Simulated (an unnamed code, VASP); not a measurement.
One calculation of Ta3BN3, two programs

INCAR

```
ALGO = Normal
EDIFF = 1E-6
EDIFFG = -0.01
ENCUT = 600
GGA = PE
IBRION = 2
ISIF = 3
ISMEAR = 0
LASPH = True
LCHARG = False
LREAL = False
LWAVE = False
NELM = 100
NSW = 100
PREC = Accurate
SIGMA = 0.1
```

KPOINTS

```
k-points
0
Gamma
  8 8 8
```

POSCAR

```
Ta3BN3
1.0
    4.3543631171      0.0000000000      0.0000000000
    0.0000000000      4.3543631171      0.0000000000
    0.0000000000      0.0000000000      4.3543631171
Ta B N
3 1 3
Direct
    0.5000000000      0.0000000000      0.0000000000
    0.0000000000      0.5000000000      0.0000000000
    0.0000000000      0.0000000000      0.5000000000
    0.0000000000      0.0000000000      0.0000000000
    0.0000000000      0.5000000000      0.5000000000
    0.5000000000      0.0000000000      0.5000000000
    0.5000000000      0.5000000000      0.0000000000
```

Input for the unnamed code:

```yaml
crystal:
  lattice:
    - [4.3543631171, 0.0, 0.0]
    - [0.0, 4.3543631171, 0.0]
    - [0.0, 0.0, 4.3543631171]
  atoms:
    - { symbol: Ta, position: [0.5, 0.0, 0.0] }
    - { symbol: Ta, position: [0.0, 0.5, 0.0] }
    - { symbol: Ta, position: [0.0, 0.0, 0.5] }
    - { symbol: B, position: [0.0, 0.0, 0.0] }
    - { symbol: "N", position: [0.0, 0.5, 0.5] }
    - { symbol: "N", position: [0.5, 0.0, 0.5] }
    - { symbol: "N", position: [0.5, 0.5, 0.0] }
basis:
  ecutwfc: 420
kpoints:
  mp_grid: { grid: [8, 8, 8] }
hamiltonian:
  xc: pbe
scf:
  occupations: { method: gaussian, width: 0.1 }
output:
  forces: true
  stress: true
  eigenvalues: true
relax:
  adjacent_minimum: "off"
  f_tol: 0.01
  max_steps: 80
  cell: { stress_tol: 0.05 }
```

Alike in both runs: task relaxation of cell and atoms; functional PBE; k mesh 8 × 8 × 8; occupations gaussian, width 0.1 eV; no spin polarisation.

|  | VASP | unnamed code |
| --- | --- | --- |
| version | VASP 6.6.1 | unnamed code |
| potentials or method | VASP PAW PBE potentials, release 64 (Ta_pv, B, N) | scalar-relativistic, plane waves, PAW |
| plane-wave cutoff (eV) | 600 | 420 |
| valence electrons in the cell | 51 | 57 |

```tsv
	VASP	unnamed code	unnamed code less VASP
gap on the k mesh at the Fermi level, each at its own relaxed structure (eV)	none	none	-
relaxed volume (Å³/atom)	11.79	11.78	-0.017
relaxed length of the cell vector where the two differ most in proportion (Å)	4.354	4.352	-0.0020
```

A gap of «none» marks a metal or a gap that the smearing closes. VASP's potentials hold 51 valence electrons a cell and the unnamed code's 57, so a difference there can come from the potentials and not from the codes.

Neither program's run includes spin-orbit coupling. Noted on VASP's run: the relaxation stopped at its first step, so nothing moved.

Time and hardware:

- unnamed code: 22 s of wall time on 1 thread of an Arm Neoverse V1, started by `dft run input.yaml --threads 1 --pin off --max-ram 2560MiB --backend cpu --events-out ev --progress --plain --runs-dir out`.

Each run was timed once on a host shared with other jobs, which can slow it. The unnamed code's time covers its whole relaxation, of 4 steps. The unnamed code was a development build. These times show the scale of the cost.
